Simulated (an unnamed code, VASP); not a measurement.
SrSi4: VASP beside the unnamed code

```xyz
5
Lattice="1.7285 -5.6665 0.0000 1.7285 5.6665 0.0000 0.0000 0.0000 3.5959" Properties=species:S:1:pos:R:3 pbc="T T T"
Sr    1.7285    0.0000    0.0000
Si    1.7285    4.6009    1.7979
Si    1.7285   -4.6009    1.7979
Si    1.7285    3.4566    0.0000
Si    1.7285   -3.4566    0.0000
```

Alike in both runs: task single point; functional PBE; k mesh 6 × 6 × 6; occupations gaussian, width 0.1 eV; no spin polarisation.

|  | VASP | unnamed code |
| --- | --- | --- |
| version | VASP 6.6.1 | unnamed code |
| potentials or method | VASP PAW PBE potentials, release 64 (Sr_sv, Si) | scalar-relativistic, plane waves, PAW |
| plane-wave cutoff (eV) | 520 | 420 |
| valence electrons in the cell | 26 | 26 |

|  | VASP | unnamed code | unnamed code less VASP |
| --- | --- | --- | --- |
| gap on the k mesh at the Fermi level (eV) | none | none | - |
| rms of the force components (eV/Å) | 0.625 | 0.611 | -0.0146 |

Atom by atom the forces differ by 0.015 eV/Å (rms over components). A gap of «none» marks a metal or a gap that the smearing closes.

How long it took:

|  | VASP | unnamed code |
| --- | --- | --- |
| wall time | not given | 6.7 s |
| run on | 1 core | 1 thread |
| processor | virtual AMD Turin | Intel Xeon Platinum 8259CL (Skylake/Cascade Lake) |
| launch command | `mpirun -np 1 vasp_std > vasp.out` | `dft run input.yaml --threads 1 --pin off --max-ram 2560MiB --backend cpu --events-out ev --progress --plain --runs-dir out` |

Each time is that of a single run on a shared host, so it is rough. A time includes anything else that the run computed. The unnamed code was a development build. These times show the scale of the cost.
